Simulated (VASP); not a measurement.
# GaN (Pmm2) in VASP: a series of runs, part 2 of 2

VASP 6.6.1. The steps go on from the part before.

### Step 4. Single point, r2SCAN (the distance across one plane changed)

Contents of POSCAR:

```
GaN
1.0
   -2.2489367689     -2.2489367689      0.0000000000
    2.2489367689     -2.2489367689      0.0000000000
    0.0000000000      0.0000000000     14.9957470756
Ga N
4 4
Direct
    0.5000000000      0.5000000000      0.1124787293
    0.0000000000      0.0000000000      0.2624503685
    0.5000000000      0.5000000000      0.4124220076
    0.0000000000      0.0000000000      0.5623936467
    0.5000000000      0.0000000000      0.1874645489
    0.0000000000      0.5000000000      0.3374361880
    0.5000000000      0.0000000000      0.4874078272
    0.0000000000      0.5000000000      0.0374929098
```

Contents of INCAR.step1:

```
SYSTEM = GaN
PREC = Accurate ; ENCUT = 520
ISMEAR = 0 ; SIGMA = 0.05
LREAL = .False. ; LASPH = .True.
NELM = 60 ; NBANDS = 46
GGA = PE ; ALGO = Normal
EDIFF = 1E-4 ; LWAVE = .True.
LCHARG = .False.
```

Contents of INCAR.step2:

```
SYSTEM = GaN
PREC = Accurate ; ENCUT = 520
EDIFF = 1E-6 ; ISMEAR = 0
SIGMA = 0.05 ; LREAL = .False.
LASPH = .True. ; NELM = 60
ALGO = Normal ; ISIF = 2
LWAVE = .False. ; LCHARG = .True.
METAGGA = R2SCAN ; LMIXTAU = .True.
LELF = .True. ; LVHAR = .True.
NBANDS = 46 ; ISTART = 1
```

Contents of KPOINTS:

```
regular mesh
0
Gamma
  8 8 3
  0 0 0
```

Potentials or basis: VASP PAW PBE potentials, release 64 (Ga_d, N).

Command:

```sh
cat potpaw_PBE.64/Ga_d/POTCAR potpaw_PBE.64/N/POTCAR > POTCAR
cp INCAR.step1 INCAR
mpirun -np 1 vasp_std > vasp.out
cp INCAR.step2 INCAR
mpirun -np 1 vasp_std > vasp.out
```

OUTCAR:

```text
SYSTEM = GaN
   PREC = Accurate
   ENCUT = 520
   EDIFF = 1E-6
   ISMEAR = 0
   LREAL = .False.
   LASPH = .True.
   NELM = 60
   ISIF = 2
   METAGGA = R2SCAN
   ISTART = 1

 ion  position               nearest neighbor table
   1  0.500  0.500  0.112-   8 1.95   8 1.95   5 1.95   5 1.95
   2  0.000  0.000  0.262-   6 1.95   6 1.95   5 1.95   5 1.95
   3  0.500  0.500  0.412-   6 1.95   7 1.95   7 1.95   6 1.95
   4  0.000  0.000  0.562-   7 1.95   7 1.95
   5  0.500  0.000  0.187-   2 1.95   2 1.95   1 1.95   1 1.95
   6  0.000  0.500  0.337-   2 1.95   2 1.95   3 1.95   3 1.95
   7  0.500  0.000  0.487-   4 1.95   4 1.95   3 1.95   3 1.95
   8  0.000  0.500  0.037-   1 1.95   1 1.95

  LATTYP: Found a simple tetragonal cell.
 ALAT       =     3.1804768795
 C/A-ratio  =     4.7149366726

  Lattice vectors:

 A1 = (  -2.2489367689,  -2.2489367689,   0.0000000000)
 A2 = (   2.2489367689,  -2.2489367689,   0.0000000000)
 A3 = (   0.0000000000,   0.0000000000,  14.9957470756)

Analysis of symmetry for initial positions (statically):
=====================================================================
 Subroutine PRICEL returns:
 Original cell was already a primitive cell.

 Routine SETGRP: Setting up the symmetry group for a
 simple tetragonal supercell.

 Subroutine GETGRP returns: Found  4 space group operations
 (whereof  4 operations were pure point group operations)
 out of a pool of 16 trial point group operations.

The static configuration has the point symmetry C_2v.

Analysis of symmetry for dynamics (positions and initial velocities):
=====================================================================
 Subroutine PRICEL returns:
 Original cell was already a primitive cell.

 Routine SETGRP: Setting up the symmetry group for a
 simple tetragonal supercell.

[... 139 lines left out ...]
  Thomas-Fermi vector in A             =   2.409654
   LORBIT       =      0    0 simple, 1 ext, 2 COOP (PROOUT), +10 PAW based schemes
   METAGGA = R2SCAN    functional components
   LHFCALC =     F    Hartree Fock is set to
   AEXX    =    0.0000 exact exchange contribution
   IVDW    =     0    specifies the selected vdW correction
   LEPSILON=     F    determine dielectric tensor
   LRPA    =     F    only Hartree local field effects (RPA)
 non-spin polarized calculation
 Gauss-broadening in eV      SIGMA  =   0.05
  energy-cutoff  :      520.00
  volume of cell :      151.69
 maximum number of plane-waves:      4128
   NGX = 11   NGY = 11   NGZ = 55

 number of electron      71.9999972 magnetization

 Free energy of the ion-electron system (eV)
  ---------------------------------------------------
  ext. energy  EPLUGINS =         0.00000000
  ---------------------------------------------------
  free energy    TOTEN  =       -81.48837641 eV

  energy without entropy =      -81.48359950  energy(sigma->0) =      -81.48598796

 E-fermi :   0.7593     XC(G=0):  -8.7033

 val. band max:        0.7478094523   @ k =   0.0000   0.0000   0.3333
 cond. band min:       0.7806618936   @ k =  -0.1250   0.3750   0.3333
 fundamental gap:      0.0328524413
 Fermi energy:         0.7593207619

 k-point     1 :       0.0000    0.0000    0.0000
  band No.  band energies     occupation
      1     -16.8278      2.00000
      2     -16.1870      2.00000
      3     -15.5571      2.00000
      4     -14.3185      2.00000
      5     -14.2950      2.00000
      6     -14.2584      2.00000
[... 1165 lines left out ...]
     45       9.2452      0.00000
     46       9.4777      0.00000

 [... further k-points ...]

------------------------ aborting loop because EDIFF is reached ----------------------------------------

  FORCE on cell =-STRESS in cart. coord.  units (eV):
  Direction    XX          YY          ZZ          XY          YZ          ZX
  --------------------------------------------------------------------------------------
  -------------------------------------------------------------------------------------
  Total       -0.6022450     -0.6022450      0.2749694      0.8808445      0.0000000      0.0000000
  in kB       -6.3610844     -6.3610844      2.9043055      9.3037326      0.0000000      0.0000000
  external PRESSURE =      -3.2726211 kB  Pullay stress =       0.0000000 kB

 VOLUME and BASIS-vectors are now :
 -----------------------------------------------------------------------------
  energy-cutoff  :      520.00
  volume of cell :      151.69
      direct lattice vectors                 reciprocal lattice vectors
    -2.248936769 -2.248936769  0.000000000    -0.222327282 -0.222327282  0.000000000
     2.248936769 -2.248936769  0.000000000     0.222327282 -0.222327282  0.000000000
     0.000000000  0.000000000 14.995747076     0.000000000  0.000000000  0.066685574

 POSITION                                       TOTAL-FORCE (eV/Angst)
 -----------------------------------------------------------------------------------
      0.00000     -2.24894      1.68670         0.000000      0.000000     -1.826704
      0.00000      0.00000      3.93564         0.000000      0.000000     -0.691651
      0.00000     -2.24894      6.18458        -0.000000     -0.000000     -0.658493
      0.00000      0.00000      8.43351         0.000000      0.000000      0.761393
     -1.12447     -1.12447      2.81117         0.000000      0.000000      0.892576
      1.12447     -1.12447      5.06011         0.000000      0.000000      0.537227
     -1.12447     -1.12447      7.30904         0.000000      0.000000     -0.258589
      1.12447     -1.12447      0.56223         0.000000      0.000000      1.244243
 -----------------------------------------------------------------------------------
    total drift:                                0.000000     -0.000000     -0.011712

  FREE ENERGIE OF THE ION-ELECTRON SYSTEM (eV)
  ---------------------------------------------------
  free  energy   TOTEN  =       -81.4883764124 eV

  energy  without entropy=      -81.4835995007  energy(sigma->0) =      -81.48598796
```

OUTCAR.step1:

```text
SYSTEM = GaN
   PREC = Accurate
   ENCUT = 520
   ISMEAR = 0
   LREAL = .False.
   LASPH = .True.
   NELM = 60
[... 1420 lines left out ...]
      1.12447     -1.12447      5.06011         0.000000      0.000000      0.464043
     -1.12447     -1.12447      7.30904         0.000000      0.000000     -0.277448
      1.12447     -1.12447      0.56223         0.000000      0.000000      0.953472
 -----------------------------------------------------------------------------------
    total drift:                                0.000000     -0.000000      0.000491

  FREE ENERGIE OF THE ION-ELECTRON SYSTEM (eV)
  ---------------------------------------------------
  free  energy   TOTEN  =       -43.1626044410 eV

  energy  without entropy=      -43.1553149875  energy(sigma->0) =      -43.15895971
```

Wall time 10 min (1 thread of Intel Xeon 6975P-C (Granite Rapids), shared host); peak memory 0.42 GiB.

What came out:

- Free energy: -81.4884 eV
- Pressure: -0.3 GPa
- Largest force: 1.827 eV/Å
- Band gap on the k mesh: 0.03 eV (least direct gap 0.10 eV)

Forces in eV/Å, atoms in the order of the input:
```
Ga   0.000  0.000 -1.827
Ga   0.000  0.000 -0.692
Ga   0.000  0.000 -0.658
Ga   0.000  0.000  0.761
N    0.000  0.000  0.893
N    0.000  0.000  0.537
N    0.000  0.000 -0.259
N    0.000  0.000  1.244
```

Levels at points of the mesh, in eV from the valence-band top:
```tsv
k point	band 32	band 33	band 34	band 35	band 36	band 37	band 38	band 39	band 40	band 41
(0.00, 0.00, 0.00)	-1.44	-1.31	-1.17	-0.08	0.00	1.01	2.42	3.19	4.05	6.16
(0.50, 0.00, 0.00)	-1.88	-1.76	-1.30	-0.76	-0.39	1.28	3.67	5.34	5.83	6.59
(0.00, 0.50, 0.00)	-1.93	-1.39	-0.63	-0.15	-0.04	0.70	0.71	5.27	5.54	6.46
(0.50, 0.50, 0.00)	-3.89	-3.44	-2.63	-0.72	-0.52	0.21	1.51	3.94	4.86	6.47
```

Caveat: the cell differs from its parent crystal (the distance across one plane changed); the PAW data sets were made with another functional, which shifts forces and pressure a little; an odd mesh through Γ misses points on the zone boundary, where band edges can lie.

### Step 5. Single point, r2SCAN (the distance across one plane changed)

Contents of POSCAR:

```
GaN
1.0
   -2.2489367689     -2.2489367689      0.0000000000
    2.2489367689     -2.2489367689      0.0000000000
    0.0000000000      0.0000000000      9.9957470756
Ga N
4 4
Direct
    0.5000000000      0.5000000000      0.1687420224
    0.0000000000      0.0000000000      0.3937313855
    0.5000000000      0.5000000000      0.6187207487
    0.0000000000      0.0000000000      0.8437101119
    0.5000000000      0.0000000000      0.2812367040
    0.0000000000      0.5000000000      0.5062260671
    0.5000000000      0.0000000000      0.7312154303
    0.0000000000      0.5000000000      0.0562473408
```

Contents of INCAR.step1:

```
SYSTEM = GaN
PREC     = Accurate       ! precision mode
ENCUT    = 520            ! plane-wave cutoff, eV
ISMEAR   = 0              ! smearing method
SIGMA    = 0.05           ! smearing width, eV
LREAL    = .FALSE.        ! projectors in reciprocal space
LASPH    = .TRUE.         ! aspherical terms in the spheres
NELM     = 100            ! most SCF steps
NBANDS   = 46             ! bands
GGA      = PE             ! functional
ALGO     = Normal         ! electronic algorithm
EDIFF    = 1E-4           ! SCF threshold, eV
LWAVE    = .TRUE.         ! write WAVECAR
LCHARG   = .FALSE.        ! write CHGCAR
```

Contents of INCAR.step2:

```
SYSTEM = GaN
PREC     = Accurate       ! precision mode
ENCUT    = 520            ! plane-wave cutoff, eV
EDIFF    = 1E-7           ! SCF threshold, eV
ISMEAR   = 0              ! smearing method
SIGMA    = 0.05           ! smearing width, eV
LREAL    = .FALSE.        ! projectors in reciprocal space
LASPH    = .TRUE.         ! aspherical terms in the spheres
NELM     = 100            ! most SCF steps
ALGO     = Normal         ! electronic algorithm
ISIF     = 2              ! what is computed and relaxed
LWAVE    = .FALSE.        ! write WAVECAR
LCHARG   = .TRUE.         ! write CHGCAR
METAGGA  = R2SCAN         ! meta-GGA
LMIXTAU  = .TRUE.       
LELF     = .TRUE.         ! ELF
LVHAR    = .TRUE.       
NBANDS   = 46             ! bands
ISTART   = 1
```

Contents of KPOINTS:

```
regular mesh
0
G
  8 8 3
  0 0 0
```

Potentials or basis: VASP PAW PBE potentials, release 64 (Ga_d, N).

Command:

```sh
cat potpaw_PBE.64/Ga_d/POTCAR potpaw_PBE.64/N/POTCAR > POTCAR
cp INCAR.step1 INCAR
mpirun -np 1 vasp_std > vasp.out
cp INCAR.step2 INCAR
mpirun -np 1 vasp_std > vasp.out
```

OUTCAR:

```text
SYSTEM = GaN
   PREC = Accurate
   ENCUT = 520
   EDIFF = 1E-7
   ISMEAR = 0
   LREAL = .FALSE.
   LASPH = .TRUE.
   NELM = 100
   ISIF = 2
   METAGGA = R2SCAN
   ISTART = 1

 ion  position               nearest neighbor table
   1  0.500  0.500  0.169-   8 1.95   8 1.95   5 1.95   5 1.95
   2  0.000  0.000  0.394-   5 1.95   5 1.95   6 1.95   6 1.95
   3  0.500  0.500  0.619-   6 1.95   7 1.95   7 1.95   6 1.95
   4  0.000  0.000  0.844-   7 1.95   7 1.95
   5  0.500  0.000  0.281-   2 1.95   2 1.95   1 1.95   1 1.95
   6  0.000  0.500  0.506-   3 1.95   3 1.95   2 1.95   2 1.95
   7  0.500  0.000  0.731-   3 1.95   3 1.95   4 1.95   4 1.95
[... 1389 lines left out ...]
  Total        0.2321407      0.2321407     -9.4411915     -0.4647995      0.0000000      0.0000000
  in kB        3.6784276      3.6784276   -149.6020847     -7.3650633      0.0000000      0.0000000
  external PRESSURE =     -47.4150765 kB  Pullay stress =       0.0000000 kB

 VOLUME and BASIS-vectors are now :
 -----------------------------------------------------------------------------
  energy-cutoff  :      520.00
  volume of cell :      101.11
      direct lattice vectors                 reciprocal lattice vectors
    -2.248936769 -2.248936769  0.000000000    -0.222327282 -0.222327282  0.000000000
     2.248936769 -2.248936769  0.000000000     0.222327282 -0.222327282  0.000000000
     0.000000000  0.000000000  9.995747076     0.000000000  0.000000000  0.100042547

 POSITION                                       TOTAL-FORCE (eV/Angst)
 -----------------------------------------------------------------------------------
      0.00000     -2.24894      1.68670        -0.000000     -0.000000     -2.285827
      0.00000      0.00000      3.93564        -0.000000     -0.000000     -0.814029
      0.00000     -2.24894      6.18458        -0.000000     -0.000000     -0.875613
      0.00000      0.00000      8.43351         0.000000      0.000000      3.726772
     -1.12447     -1.12447      2.81117        -0.000000     -0.000000      0.920096
      1.12447     -1.12447      5.06011         0.000000      0.000000      0.837907
     -1.12447     -1.12447      7.30904         0.000000      0.000000      0.820572
      1.12447     -1.12447      0.56223        -0.000000      0.000000     -2.329877
 -----------------------------------------------------------------------------------
    total drift:                               -0.000000     -0.000000     -0.010486

  FREE ENERGIE OF THE ION-ELECTRON SYSTEM (eV)
  ---------------------------------------------------
  free  energy   TOTEN  =       -84.1328875396 eV

  energy  without entropy=      -84.1313242842  energy(sigma->0) =      -84.13210591
```

OSZICAR.step1:

```text
N       E                     dE             d eps       ncg     rms          rms(c)
DAV:   1     0.803175605579E+03    0.80318E+03   -0.33100E+04  5092   0.283E+03
DAV:   2     0.108743676160E+03   -0.69443E+03   -0.65933E+03  4736   0.716E+02
DAV:   3    -0.410896449885E+02   -0.14983E+03   -0.14432E+03  5362   0.219E+02
DAV:   4    -0.537039732913E+02   -0.12614E+02   -0.12479E+02  5816   0.656E+01
DAV:   5    -0.541522342610E+02   -0.44826E+00   -0.44710E+00  5832   0.126E+01    0.156E+01
DAV:   6    -0.456846518742E+02    0.84676E+01   -0.42392E+01  7590   0.751E+01    0.640E+00
DAV:   7    -0.457996239544E+02   -0.11497E+00   -0.10458E+01  5830   0.179E+01    0.441E+00
DAV:   8    -0.455933545710E+02    0.20627E+00   -0.11958E+00  5432   0.114E+01    0.302E+00
DAV:   9    -0.456169818248E+02   -0.23627E-01   -0.77913E-01  6388   0.795E+00    0.162E+00
DAV:  10    -0.455635296572E+02    0.53452E-01   -0.27614E-01  6654   0.443E+00    0.627E-01
DAV:  11    -0.455634799144E+02    0.49743E-04   -0.27958E-02  5436   0.117E+00    0.392E-01
DAV:  12    -0.455634190985E+02    0.60816E-04   -0.35853E-03  6054   0.422E-01    0.266E-01
DAV:  13    -0.455632460238E+02    0.17307E-03   -0.26608E-03  6650   0.913E-01    0.611E-02
DAV:  14    -0.455632353866E+02    0.10637E-04   -0.73286E-04  5200   0.278E-01
   1 F= -.45563235E+02 E0= -.45562048E+02  d E =-.237500E-02
```

It took 9.7 min on 1 thread of Intel Xeon Platinum 8488C (Sapphire Rapids), shared host; peak memory 0.32 GiB.

Results:

```yaml
Free_energy: -84.1329 eV
Pressure: -4.7 GPa
Largest_force: 3.727 eV/Å
Band_gap_on_the_k_mesh: zero (bands 36 and 37 overlap by 0.40 eV)
```

Forces in eV/Å, atoms in the order of the input:
```
Ga   0.000  0.000 -2.286
Ga   0.000  0.000 -0.814
Ga   0.000  0.000 -0.876
Ga   0.000  0.000  3.727
N    0.000  0.000  0.920
N    0.000  0.000  0.838
N    0.000  0.000  0.821
N    0.000  0.000 -2.330
```

Stress tensor (GPa, compression positive):
```
  0.37  -0.74   0.00
 -0.74   0.37   0.00
  0.00   0.00 -14.96
```

Levels at points of the mesh, in eV from the Fermi level:
```csv
k point,band 32,band 33,band 34,band 35,band 36,band 37,band 38,band 39,band 40,band 41
"(0.00, 0.00, 0.00)",-2.77,-2.61,-2.10,-1.15,-1.04,-0.18,1.70,2.65,2.99,5.01
"(0.50, 0.00, 0.00)",-3.22,-2.93,-2.93,-2.49,0.12,0.57,2.46,4.15,5.09,5.38
"(0.00, 0.50, 0.00)",-3.30,-2.58,-2.32,-2.30,-1.26,0.77,1.05,4.04,4.74,5.23
"(0.50, 0.50, 0.00)",-5.18,-4.62,-3.91,-3.11,-2.55,-0.28,1.75,2.41,4.04,4.99
```

Caveat: the cell differs from its parent crystal (the distance across one plane changed); the cell stands under tension; semilocal functionals underestimate gaps, so a narrow gap can read as zero; the PAW data sets were made with another functional, which shifts forces and pressure a little.

### Step 6. Single point, r2SCAN (the distance across one plane changed)

Contents of POSCAR:

```
GaN
1.0
   -2.2489367689     -2.2489367689      0.0000000000
    2.2489367689     -2.2489367689      0.0000000000
    0.0000000000      0.0000000000     10.4957470756
Ga N
4 4
Direct
    0.5000000000      0.5000000000      0.1607034320
    0.0000000000      0.0000000000      0.3749746747
    0.5000000000      0.5000000000      0.5892459174
    0.0000000000      0.0000000000      0.8035171601
    0.5000000000      0.0000000000      0.2678390534
    0.0000000000      0.5000000000      0.4821102961
    0.5000000000      0.0000000000      0.6963815388
    0.0000000000      0.5000000000      0.0535678107
```

INCAR.step1 is that of step 5.

INCAR.step2 is that of step 5.

Contents of KPOINTS:

```
Automatic mesh
0
G
  8 8 3
  0 0 0
```

Potentials or basis: VASP PAW PBE potentials, release 64 (Ga_d, N).

Command:

```sh
cat potpaw_PBE.64/Ga_d/POTCAR potpaw_PBE.64/N/POTCAR > POTCAR
cp INCAR.step1 INCAR
mpirun -np 1 vasp_std > vasp.out
cp INCAR.step2 INCAR
mpirun -np 1 vasp_std > vasp.out
```

Wall time 10 min (1 thread of Intel Xeon Platinum 8488C (Sapphire Rapids), shared host); peak memory 0.33 GiB.

Results (log left out):

```
Free energy            : -82.6506 eV
Pressure               : -2.6 GPa
Largest force          : 2.046 eV/Å
Band gap on the k mesh : zero (bands 36 and 37 overlap by 0.44 eV)
```

Forces on the atoms (eV/Å):
```
Ga   0.000  0.000 -2.046
Ga   0.000  0.000 -0.782
Ga   0.000  0.000 -0.818
Ga   0.000  0.000  1.933
N    0.000  0.000  0.943
N    0.000  0.000  0.768
N    0.000  0.000  0.568
N    0.000  0.000 -0.565
```

Stress tensor (GPa, compression positive):
```
 0.23  0.79  0.00
 0.79  0.23  0.00
 0.00  0.00 -8.26
```

Levels at points of the mesh, in eV from the Fermi level:
| k point | band 32 | band 33 | band 34 | band 35 | band 36 | band 37 | band 38 | band 39 | band 40 | band 41 |
| --- | --- | --- | --- | --- | --- | --- | --- | --- | --- | --- |
| (0.00, 0.00, 0.00) | -2.21 | -2.06 | -1.54 | -1.04 | -0.70 | 0.31 | 2.23 | 2.74 | 3.26 | 5.58 |
| (0.50, 0.00, 0.00) | -2.65 | -2.44 | -2.13 | -1.98 | -0.13 | 0.59 | 2.88 | 4.65 | 5.53 | 5.60 |
| (0.00, 0.50, 0.00) | -2.73 | -2.06 | -1.54 | -1.41 | -0.84 | 0.42 | 0.63 | 4.52 | 5.06 | 5.63 |
| (0.50, 0.50, 0.00) | -4.62 | -4.10 | -3.40 | -2.04 | -1.55 | -0.33 | 1.27 | 3.04 | 4.36 | 5.56 |

Caveat: the cell differs from its parent crystal (the distance across one plane changed); semilocal functionals underestimate gaps, so a narrow gap can read as zero; the PAW data sets were made with another functional, which shifts forces and pressure a little.

### Step 7. Summary

```csv
cell,gap on the mesh (eV),pressure (GPa),largest force (eV/Å)
"a = 3.180, b = 3.180, c = 10.996 Å, 8 atoms",none,-1.3,1.95
"a = 3.180, b = 3.180, c = 11.996 Å, 8 atoms",0.08,-0.5,1.81
"a = 3.180, b = 3.180, c = 14.996 Å, 8 atoms",0.03,-0.3,1.83
"a = 3.180, b = 3.180, c = 9.996 Å, 8 atoms",none,-4.7,3.73
"a = 3.180, b = 3.180, c = 10.496 Å, 8 atoms",none,-2.6,2.05
```

Alike in all rows: task single point; level r2SCAN; potentials or basis VASP PAW PBE potentials, release 64 (Ga_d, N); no spin polarisation; k mesh 8 × 8 × 3; cutoff (eV) 520; smearing gaussian 0.05 eV.

Caveats: the PAW data sets were made with another functional, which shifts forces and pressure a little; semilocal functionals underestimate gaps, so a narrow gap can read as zero (at least some runs); an odd mesh through Γ misses points on the zone boundary, where band edges can lie (at least some runs); the cell stands under tension (at least some runs).

Total energies depend on the potentials used, so only differences within one code and one set of settings carry meaning.
